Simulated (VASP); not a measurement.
A run of VASP 6.6.1 is set up as follows.

INCAR

```
SYSTEM = I
ALGO     = Normal         ! electronic algorithm
EDIFF    = 1E-6           ! SCF threshold, eV
ENCUT    = 520            ! plane-wave cutoff, eV
GGA      = PE             ! functional
ISIF     = 2              ! what is computed and relaxed
ISMEAR   = 0              ! smearing method
LASPH    = .TRUE.         ! aspherical terms in the spheres
LCHARG   = .FALSE.        ! write CHGCAR
LREAL    = .FALSE.        ! projectors in reciprocal space
LWAVE    = .FALSE.        ! write WAVECAR
NBANDS   = 22             ! bands
NELM     = 80             ! most SCF steps
PREC     = Accurate       ! precision mode
SIGMA    = 0.05           ! smearing width, eV
```

Contents of KPOINTS:

```
k-points
0
G
  10 10 4
  0 0 0
```

Contents of POSCAR:

```
I
1.0
    4.5113921105     -2.3087772847      0.0000000000
    4.5113921105      2.3087772847      0.0000000000
    0.0000000000      0.0000000000      9.8211832019
I
4
Direct
    0.8403675357      0.1596324643      0.1219852030
    0.1596324643      0.8403675357      0.8780147970
    0.3403675357      0.6596324643      0.3780147970
    0.6596324643      0.3403675357      0.6219852030
```

Potentials or basis: VASP PAW PBE potentials, release 64 (I).

Run with:

```sh
$ cat potpaw_PBE.64/I/POTCAR > POTCAR
$ mpirun -np 1 vasp_std > vasp.out
```

Task: Predict the band gap on the k mesh.

Result: 1.03 eV (least direct gap 1.08 eV).

Task: What does it give for the pressure?

Result: 0.0 GPa.

Task: Estimate the largest force.

Result: 0.017 eV/Å.

Forces on the atoms (eV/Å):
```
I    0.000 -0.010 -0.013
I    0.000  0.010  0.013
I    0.000 -0.010  0.013
I    0.000  0.010 -0.013
```

Caveat: spin-orbit coupling is left out, which moves the levels of the heavy elements. A k mesh can miss the band edges.

Time and hardware: the PBE single point behind this (4 atoms in its input) needed 4 min of wall time on one MPI rank of Intel Xeon 6975P-C (Granite Rapids). The host was shared, so the time is rough.
